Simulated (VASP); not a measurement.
# Ga (Imma) in VASP: notebook

Runs on Ga. Level: PBE. Tasks: electric field gradients.

All numbers are computed with VASP 6.6.1; they aren't measurements. Logs are shortened: lines on timing, memory, paths and dates and some standing lists are left out, and cuts for length are marked.

## 1. The cell of the first run

The structure is orthorhombic, space group Imma (No. 74). Conventional cell: a = 4.073 Å, b = 4.239 Å, c = 5.877 Å, α = 90.00°, β = 90.00°, γ = 90.00°. Ga (site symmetry mm2) has 4 Ga at 2.51 to 2.58 Å within 3.3 Å.

## 2. Electric field gradients, PBE (xy shear strain of -4 %)

File INCAR:

```
PREC = Accurate
ENCUT = 520
EDIFF = 1E-8
ISMEAR = -1
SIGMA = 0.05
LREAL = F
LASPH = T
NELM = 60
ALGO = Normal
ISIF = 2
LWAVE = F
LCHARG = F
GGA = PE
LEFG = T
NBANDS = 20
```

File KPOINTS:

```
Automatic mesh
0
Gamma
  12 12 12
```

File POSCAR:

```
Ga
1.0
   -0.0587728561      2.9386428044      2.9386428044
    2.9386428044     -0.0587728561      2.9386428044
    2.8798699483      2.8798699483      0.0000000000
Ga
2
Direct
    0.0000000000      0.0000000000      0.0000000000
    0.2500000000      0.2500000000      0.2500000000
```

Potentials or basis: VASP PAW PBE potentials, release 64 (Ga_d).

Started as:

```
$ cat potpaw_PBE.64/Ga_d/POTCAR > POTCAR
$ mpirun -np 1 vasp_std > vasp.out
```

OUTCAR:

```text
PREC = Accurate
   ENCUT = 520
   EDIFF = 1E-8
   ISMEAR = -1
   LREAL = F
   LASPH = T
   NELM = 60
   ISIF = 2
   GGA = PE

 ion  position               nearest neighbor table
   1  0.000  0.000  0.000-   2 2.51   2 2.51   2 2.58   2 2.58
   2  0.250  0.250  0.250-   1 2.51   1 2.51   1 2.58   1 2.58

  LATTYP: Found a body centered orthorhombic cell.
 ALAT       =     4.0727511388
 B/A-ratio  =     1.0408163265
 C/A-ratio  =     1.4430750637

  Lattice vectors:

 A1 = (   0.0587728561,  -2.9386428044,  -2.9386428044)
 A2 = (  -0.0587728561,   2.9386428044,  -2.9386428044)
 A3 = (   2.9386428044,  -0.0587728561,   2.9386428044)

Analysis of symmetry for initial positions (statically):
=====================================================================
 Subroutine PRICEL returns:
 Original cell was already a primitive cell.

 Routine SETGRP: Setting up the symmetry group for a
 body centered orthorhombic supercell.

 Subroutine GETGRP returns: Found  8 space group operations
 (whereof  4 operations were pure point group operations)
 out of a pool of  8 trial point group operations.

The static configuration has the point symmetry C_2v.
 The point group associated with its full space group is D_2h.

Analysis of symmetry for dynamics (positions and initial velocities):
=====================================================================
 Subroutine PRICEL returns:
 Original cell was already a primitive cell.

 Routine SETGRP: Setting up the symmetry group for a
 body centered orthorhombic supercell.

 Subroutine GETGRP returns: Found  8 space group operations
 (whereof  4 operations were pure point group operations)
 out of a pool of  8 trial point group operations.

The dynamic configuration has the point symmetry C_2v.
 The point group associated with its full space group is D_2h.

 Subroutine INISYM returns: Found  8 space group operations
 (whereof  4 operations are pure point group operations),
 and found     1 'primitive' translations

----------------------------------------------------------------------------------------

                                     Primitive cell

  volume of cell :      50.7337

  direct lattice vectors                    reciprocal lattice vectors
    -0.058772856  2.938642804  2.938642804    -0.166810365  0.166810365  0.170146572
     2.938642804 -0.058772856  2.938642804     0.166810365 -0.166810365  0.170146572
     2.879869948  2.879869948  0.000000000     0.173618951  0.173618951 -0.170146572

  length of vectors
     4.156284075  4.156284075  4.072751139     0.290862943  0.290862943  0.298725520

  position of ions in fractional coordinates (direct lattice)
     0.000000000  0.000000000  0.000000000
     0.250000000  0.250000000  0.250000000

  ion indices of the primitive-cell ions
   primitive index   ion index
                 1           1
                 2           2

----------------------------------------------------------------------------------------

 KPOINTS: Automatic mesh

Automatic generation of k-mesh.
 Grid dimensions read from file:
 generate k-points for:   12   12   12

 Generating k-lattice:

  Cartesian coordinates                     Fractional coordinates (reciprocal lattice)
    -0.013900864  0.013900864  0.014178881     0.083333333  0.000000000  0.000000000
     0.013900864 -0.013900864  0.014178881     0.000000000  0.083333333  0.000000000
     0.014468246  0.014468246 -0.014178881     0.000000000  0.000000000  0.083333333

  Length of vectors
     0.024238579  0.024238579  0.024893793

  Shift w.r.t. Gamma in fractional coordinates (k-lattice)
     0.000000000  0.000000000  0.000000000

 Subroutine IBZKPT returns following result:
 ===========================================

 Found    280 irreducible k-points:

 Following reciprocal coordinates:
            Coordinates               Weight
  0.000000  0.000000  0.000000      1.000000
  0.083333  0.000000  0.000000      4.000000
  0.166667  0.000000  0.000000      4.000000
  0.250000 -0.000000  0.000000      4.000000
  0.333333  0.000000  0.000000      4.000000
  0.416667  0.000000  0.000000      4.000000
[... 16 lines left out ...]
  0.500000  0.166667  0.000000      4.000000
 -0.416667  0.166667  0.000000      4.000000
 [... further k-points ...]
   k-points           NKPTS =    280   k-points in BZ     NKDIM =    280   number of bands    NBANDS=     20
   number of dos      NEDOS =    301   number of ions     NIONS =      2
   total plane-waves  NPLWV =  30720
   dimension x,y,z NGX =    32 NGY =   32 NGZ =   30
   dimension x,y,z NGXF=    64 NGYF=   64 NGZF=   60
   ions per type =               2
   NGX,Y,Z   is equivalent  to a cutoff of  12.80, 12.80, 12.25 a.u.
   NGXF,Y,Z  is equivalent  to a cutoff of  25.60, 25.60, 24.49 a.u.
 SYSTEM =  unknown system
   PREC   = accura    normal or accurate (medium, high low for compatibility)
   ISTART =      0    job   : 0-new  1-cont  2-samecut
   ICHARG =      2    charge: 1-file 2-atom 10-const
   ISPIN  =      1    spin polarized calculation?
   LNONCOLLINEAR =      F non collinear calculations
   LSORBIT =      F    spin-orbit coupling
   LASPH  =      T    aspherical Exc in radial PAW
   ENCUT  =  520.0 eV  38.22 Ry    6.18 a.u.   7.73  7.73  7.57*2*pi/ulx,y,z
   NELM   =     60;   NELMIN=  2; NELMDL= -5     # of ELM steps
   EDIFF  = 0.1E-07   stopping-criterion for ELM
   LREAL  =      F    real-space projection
   EDIFFG = 0.1E-06   stopping-criterion for IOM
   NSW    =      0    number of steps for IOM
   IBRION =     -1    ionic relax: 0-MD 1-quasi-New 2-CG
   NFREE  =      0    steps in history (QN), initial steepest desc. (CG)
   ISIF   =      2    stress and relaxation
   ISYM   =      2    0-nonsym 1-usesym 2-fastsym
   POTIM  = 0.5000    time-step for ionic-motion
   TEBEG  =    0.0;   TEEND  =   0.0 temperature during run
   PSTRESS=    0.0 pullay stress
   NELECT =      26.0000    total number of electrons
   NUPDOWN=      -1.0000    fix difference up-down
   EMIN   =  10.00;   EMAX   =-10.00  energy-range for DOS
   EFERMI =   0.00;   METHOD = LEGACY
   ISMEAR =    -1;   SIGMA  =   0.05  broadening in eV -4-tet -1-fermi 0-gaus
   EFERMI_NEDOS =   21; number of points for ismear=-14 and -15
   IALGO  =     38    algorithm
   IMIX   =      4    mixing-type and parameters
     AMIX     =   0.40;   BMIX     =  1.00
     AMIX_MAG =   1.60;   BMIX_MAG =  1.00
  volume/ion in A,a.u.               =      25.37       171.18
  Fermi-wavevector in a.u.,A,eV,Ry     =   1.310088  2.475707 23.352088  1.716330
  Thomas-Fermi vector in A             =   2.440642
   LORBIT       =      0    0 simple, 1 ext, 2 COOP (PROOUT), +10 PAW based schemes
   GGA     = PE    functional components
   LHFCALC =     F    Hartree Fock is set to
   AEXX    =    0.0000 exact exchange contribution
   IVDW    =     0    specifies the selected vdW correction
   LEPSILON=     F    determine dielectric tensor
   LRPA    =     F    only Hartree local field effects (RPA)
 non-spin polarized calculation
  energy-cutoff  :      520.00
  volume of cell :       50.73
 maximum number of plane-waves:      1385
   NGX = 15   NGY = 15   NGZ = 15

 number of electron      26.0000010 magnetization

 Free energy of the ion-electron system (eV)
  ---------------------------------------------------
  ext. energy  EPLUGINS =         0.00000000
  ---------------------------------------------------
  free energy    TOTEN  =        -5.25074900 eV

  energy without entropy =       -5.24012500  energy(sigma->0) =       -5.24543700

 E-fermi :   2.5836     XC(G=0):  -9.3033

 val. band max:        2.5815037327   @ k =   0.3333  -0.0000   0.3333
 cond. band min:       2.5902058962   @ k =  -0.1667  -0.0000   0.1667
 fundamental gap:      0.0087021635
 Fermi energy:         2.5836430415

 k-point     1 :       0.0000    0.0000    0.0000
  band No.  band energies     occupation
      1     -12.2186      2.00000
      2     -12.1853      2.00000
      3     -12.1511      2.00000
      4     -12.1465      2.00000
      5     -12.1441      2.00000
      6     -11.8611      2.00000
[... 12 lines left out ...]
     19      10.2568      0.00000
     20      13.6296      0.00000
[... 507 lines left out ...]
 k-point    24 :      -0.4167    0.1667    0.0000
  band No.  band energies     occupation
      1     -12.2497      2.00000
      2     -12.2303      2.00000
      3     -12.1316      2.00000
      4     -12.0725      2.00000
      5     -12.0546      2.00000
      6     -11.9260      2.00000
[... 12 lines left out ...]
     19      12.8616      0.00000
     20      13.9393      0.00000

 [... further k-points ...]

------------------------ aborting loop because EDIFF is reached ----------------------------------------

  FORCE on cell =-STRESS in cart. coord.  units (eV):
  Direction    XX          YY          ZZ          XY          YZ          ZX
  --------------------------------------------------------------------------------------
  -------------------------------------------------------------------------------------
  Total        0.0364325      0.0364325      0.1069297      0.4256898      0.0000000      0.0000000
  in kB        1.1505419      1.1505419      3.3768525     13.4433403      0.0000000      0.0000000
  external PRESSURE =       1.8926455 kB  Pullay stress =       0.0000000 kB

 VOLUME and BASIS-vectors are now :
 -----------------------------------------------------------------------------
  energy-cutoff  :      520.00
  volume of cell :       50.73
      direct lattice vectors                 reciprocal lattice vectors
    -0.058772856  2.938642804  2.938642804    -0.166810365  0.166810365  0.170146572
     2.938642804 -0.058772856  2.938642804     0.166810365 -0.166810365  0.170146572
     2.879869948  2.879869948  0.000000000     0.173618951  0.173618951 -0.170146572

 POSITION                                       TOTAL-FORCE (eV/Angst)
 -----------------------------------------------------------------------------------
      0.00000      0.00000      0.00000        -0.000000     -0.000000     -0.301133
      1.43993      1.43993      1.46932         0.000000      0.000000      0.301133
 -----------------------------------------------------------------------------------
    total drift:                               -0.000000      0.000000      0.000000

  FREE ENERGIE OF THE ION-ELECTRON SYSTEM (eV)
  ---------------------------------------------------
  free  energy   TOTEN  =        -5.2507490024 eV

  energy  without entropy=       -5.2401250029  energy(sigma->0) =       -5.24543700

 Electric field gradients (V/A^2)
---------------------------------------------------------------------
 ion       V_xx      V_yy      V_zz      V_xy      V_xz      V_yz
---------------------------------------------------------------------
   1       0.487     0.487    -0.973    -2.504    -0.004    -0.004
   2       0.487     0.487    -0.973    -2.504    -0.004    -0.004
---------------------------------------------------------------------

 Electric field gradients after diagonalization (V/A^2)
 (convention: |V_zz| > |V_xx| > |V_yy|)
----------------------------------------------------------------------
 ion       V_xx      V_yy      V_zz     asymmetry (V_yy - V_xx)/ V_zz
----------------------------------------------------------------------
   1      -2.017    -0.973     2.990       0.349
   2      -2.017    -0.973     2.990       0.349
----------------------------------------------------------------------

           NMR quadrupolar parameters

 Cq : quadrupolar parameter    Cq=e*Q*V_zz/h
 eta: asymmetry parameters     (V_yy - V_xx)/ V_zz
 Q  : nuclear electric quadrupole moment in mb (millibarn)
----------------------------------------------------------------------
 ion       Cq(MHz)       eta       Q (mb)
----------------------------------------------------------------------
   1       0.007       0.349       1.000
   2       0.007       0.349       1.000
----------------------------------------------------------------------
```

It took 1.7 min on 1 thread of Intel Xeon 6975P-C (Granite Rapids), shared host; peak memory 0.34 GiB.

What came out:

```
Free energy                             : -5.2507 eV
Pressure                                : 0.2 GPa
Largest force                           : 0.301 eV/Å
Band gap on the k mesh                  : zero (bands 13 and 14 overlap by 4.14 eV)
Largest electric field gradient by atom : Ga +3.0 V/Å²
```

Forces in eV/Å, atoms in the order of the input:
```
Ga   0.000  0.000 -0.301
Ga   0.000  0.000  0.301
```

Electric field gradients, principal values (V/Å²):
| atom | least | middle | greatest (by size) |
| --- | --- | --- | --- |
| 1 Ga | -0.973 | -2.017 | 2.990 |
| 2 Ga | -0.973 | -2.017 | 2.990 |

Caveat: the cell differs from its parent crystal (xy shear strain of -4 %); without QUAD_EFG the Cq values of the log hold for a quadrupole moment of 1 mb, not for the nuclei.

## 3. Electric field gradients, PBE (xy shear strain of -4 %)

File INCAR:

```
SYSTEM = Ga
  ALGO = Normal
  EDIFF = 1E-8
  ENCUT = 520
  GGA = PE
  ISIF = 2
  ISMEAR = -1
  LASPH = .True.
  LCHARG = .False.
  LEFG = .True.
  LREAL = .False.
  LWAVE = .False.
  NBANDS = 20
  NELM = 100
  PREC = Accurate
  SIGMA = 0.05
```

File KPOINTS:

```
k-points
0
Gamma
  12 12 12
  0 0 0
```

POSCAR is that of step 2.

Potentials or basis: VASP PAW PBE potentials, release 64 (Ga_d).

Started as:

```
$ cat potpaw_PBE.64/Ga_d/POTCAR > POTCAR
$ mpirun -np 1 vasp_std > vasp.out
```

OUTCAR:

```text
SYSTEM = Ga
   EDIFF = 1E-8
   ENCUT = 520
   GGA = PE
   ISIF = 2
   ISMEAR = -1
   LASPH = .True.
   LREAL = .False.
   NELM = 100
   PREC = Accurate

 ion  position               nearest neighbor table
   1  0.000  0.000  0.000-   2 2.51   2 2.51   2 2.58   2 2.58
   2  0.250  0.250  0.250-   1 2.51   1 2.51   1 2.58   1 2.58

  LATTYP: Found a body centered orthorhombic cell.
 ALAT       =     4.0727511388
 B/A-ratio  =     1.0408163265
 C/A-ratio  =     1.4430750637

  Lattice vectors:

 A1 = (   0.0587728561,  -2.9386428044,  -2.9386428044)
 A2 = (  -0.0587728561,   2.9386428044,  -2.9386428044)
 A3 = (   2.9386428044,  -0.0587728561,   2.9386428044)

Analysis of symmetry for initial positions (statically):
=====================================================================
 Subroutine PRICEL returns:
[... 745 lines left out ...]
  energy-cutoff  :      520.00
  volume of cell :       50.73
      direct lattice vectors                 reciprocal lattice vectors
    -0.058772856  2.938642804  2.938642804    -0.166810365  0.166810365  0.170146572
     2.938642804 -0.058772856  2.938642804     0.166810365 -0.166810365  0.170146572
     2.879869948  2.879869948  0.000000000     0.173618951  0.173618951 -0.170146572

 POSITION                                       TOTAL-FORCE (eV/Angst)
 -----------------------------------------------------------------------------------
      0.00000      0.00000      0.00000        -0.000000     -0.000000     -0.301133
      1.43993      1.43993      1.46932         0.000000      0.000000      0.301133
 -----------------------------------------------------------------------------------
    total drift:                               -0.000000      0.000000      0.000000

  FREE ENERGIE OF THE ION-ELECTRON SYSTEM (eV)
  ---------------------------------------------------
  free  energy   TOTEN  =        -5.2507490024 eV

  energy  without entropy=       -5.2401250029  energy(sigma->0) =       -5.24543700

 Electric field gradients (V/A^2)
---------------------------------------------------------------------
 ion       V_xx      V_yy      V_zz      V_xy      V_xz      V_yz
---------------------------------------------------------------------
   1       0.487     0.487    -0.973    -2.504    -0.004    -0.004
   2       0.487     0.487    -0.973    -2.504    -0.004    -0.004
---------------------------------------------------------------------

 Electric field gradients after diagonalization (V/A^2)
 (convention: |V_zz| > |V_xx| > |V_yy|)
----------------------------------------------------------------------
 ion       V_xx      V_yy      V_zz     asymmetry (V_yy - V_xx)/ V_zz
----------------------------------------------------------------------
   1      -2.017    -0.973     2.990       0.349
   2      -2.017    -0.973     2.990       0.349
----------------------------------------------------------------------

           NMR quadrupolar parameters

 Cq : quadrupolar parameter    Cq=e*Q*V_zz/h
 eta: asymmetry parameters     (V_yy - V_xx)/ V_zz
 Q  : nuclear electric quadrupole moment in mb (millibarn)
----------------------------------------------------------------------
 ion       Cq(MHz)       eta       Q (mb)
----------------------------------------------------------------------
   1       0.007       0.349       1.000
   2       0.007       0.349       1.000
----------------------------------------------------------------------
```

It took 2.1 min on 1 thread of Intel Xeon 6975P-C (Granite Rapids), shared host; peak memory 0.34 GiB.

What came out:

| Item | Value |
| --- | --- |
| Free energy | -5.2507 eV |
| Pressure | 0.2 GPa |
| Largest force | 0.301 eV/Å |
| Band gap on the k mesh | zero (bands 13 and 14 overlap by 4.14 eV) |
| Largest electric field gradient by atom | Ga +3.0 V/Å² |

Forces on the atoms (eV/Å):
```
Ga   0.000  0.000 -0.301
Ga   0.000  0.000  0.301
```

Stress tensor (GPa, compression positive):
```
0.12 1.34 0.00
1.34 0.12 0.00
0.00 0.00 0.34
```

Levels at points of the mesh, in eV from the Fermi level:
```tsv
k point	band 9	band 10	band 11	band 12	band 13	band 14	band 15	band 16	band 17	band 18
(0.00, 0.00, 0.00)	-14.37	-14.37	-9.32	2.67	2.72	2.81	3.30	4.49	4.87	5.07
(0.50, 0.00, 0.00)	-14.35	-14.34	-7.30	-4.57	1.37	1.39	3.04	5.68	5.98	8.24
(0.50, 0.50, 0.00)	-14.34	-14.32	-5.66	-5.34	-0.69	-0.26	2.55	3.04	11.66	11.75
(0.00, 0.00, 0.50)	-14.36	-14.35	-7.05	-4.64	1.17	1.18	2.70	5.53	5.82	8.04
(0.50, 0.00, 0.50)	-14.33	-14.33	-5.49	-5.49	-0.48	-0.48	2.78	2.78	11.58	11.58
```

Electric field gradients, principal values (V/Å²):
```csv
atom,least,middle,greatest (by size)
1 Ga,-0.973,-2.017,2.990
2 Ga,-0.973,-2.017,2.990
```

Caveat: the cell differs from its parent crystal (xy shear strain of -4 %); without QUAD_EFG the Cq values of the log hold for a quadrupole moment of 1 mb, not for the nuclei.
